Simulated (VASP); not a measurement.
Set up this calculation in VASP 6.6.1, as the native input.

| Property | Result |
| --- | --- |
| Task | single point |
| Functional | PBE |
| Potentials or basis | VASP PAW PBE potentials, release 64 (Rb_sv) |
| Cutoff | 520 eV |
| k mesh | 10 × 10 × 5 |
| Occupations | fermi-dirac, width 0.08 eV |
| Spin | no spin polarisation |
| Dipole correction | no |
| Further INCAR settings | ALGO = Normal; EDIFF = 1e-06; NBANDS = 16 |

The structure of Rb lies in POSCAR:

```
Rb
1.0
    4.6915093776      0.0000000000      0.0000000000
   -2.3457546888      4.0629663031      0.0000000000
    0.0000000000      0.0000000000      7.6002451918
Rb
2
Direct
    0.3333333333      0.6666666667      0.2500000000
    0.6666666667      0.3333333333      0.7500000000
```

This isn't the form of Rb at room conditions, which is bcc.

The input as run:

INCAR

```
SYSTEM = Rb
ALGO = Normal ; EDIFF = 1E-6
ENCUT = 520 ; GGA = PE
ISIF = 2 ; ISMEAR = -1
LASPH = .True. ; LCHARG = .True.
LELF = .True. ; LREAL = .False.
LVHAR = .True. ; LWAVE = .False.
NBANDS = 16 ; NELM = 100
PREC = Accurate ; SIGMA = 0.08
```

KPOINTS

```
k-points
0
Gamma
  10 10 5
  0 0 0
```

Potentials or basis: VASP PAW PBE potentials, release 64 (Rb_sv).

The run is started by

```console
$ cat potpaw_PBE.64/Rb_sv/POTCAR > POTCAR
$ mpirun -np 1 vasp_std > vasp.out
```

It gave:

```yaml
Pressure: 1.0 GPa
Band_gap_on_the_k_mesh: zero (bands 9 and 10 overlap by 1.82 eV)
```

Wall time 29 s on 1 thread of Intel(R) Xeon(R) 6975P-C (Granite Rapids), with other jobs on the host, peak memory 0.28 GiB.
